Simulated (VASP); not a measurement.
Set up this calculation in VASP 6.6.1, as the native input.

```yaml
Task: single point
Functional: PBEsol
Potentials_or_basis: VASP PAW PBE potentials, release 64 (I, Ag)
Cutoff: 500 eV
k_mesh: 7 × 7 × 7
Occupations: fermi-dirac, width 0.05 eV
Spin: no spin polarisation
Dipole_correction: no
Further_INCAR_settings: ALGO = Normal; EDIFF = 1e-06; NBANDS = 16
```

The structure of AgI lies in POSCAR:

```
AgI
1.0
    0.0000000000      3.2147778690      3.2147778690
    3.2147778690      0.0000000000      3.2147778690
    3.2147778690      3.2147778690      0.0000000000
I Ag
1 1
Direct
    0.7500000000      0.7500000000      0.7500000000
    0.0000000000      0.0000000000      0.0000000000
```

These files were run (other wordings do the same):

INCAR

```
PREC = Accurate ; ENCUT = 500
EDIFF = 1E-6 ; ISMEAR = -1
SIGMA = 0.05 ; LREAL = False
LASPH = True ; NELM = 120
ALGO = Normal ; ISIF = 2
LWAVE = False ; LCHARG = True
GGA = PS ; LELF = True
LVHAR = True ; NBANDS = 16
GGA_COMPAT = False
```

KPOINTS

```
regular mesh
0
Gamma
  7 7 7
```

Potentials or basis: VASP PAW PBE potentials, release 64 (I, Ag).

The run is started by

```sh
$ cat potpaw_PBE.64/I/POTCAR potpaw_PBE.64/Ag/POTCAR > POTCAR
$ mpirun -np 1 vasp_std > vasp.out
```

It gave:

| Quantity | Value |
| --- | --- |
| Pressure | 0.3 GPa |
| Band gap on the k mesh | 1.20 eV |

Caveat: the PAW data sets were made with another functional, which shifts forces and pressure a little; spin-orbit coupling is left out, which moves the levels of the heavy elements.

It took 31 s on 1 thread of Intel Xeon 8259CL (shared host), peak memory 0.21 GiB.
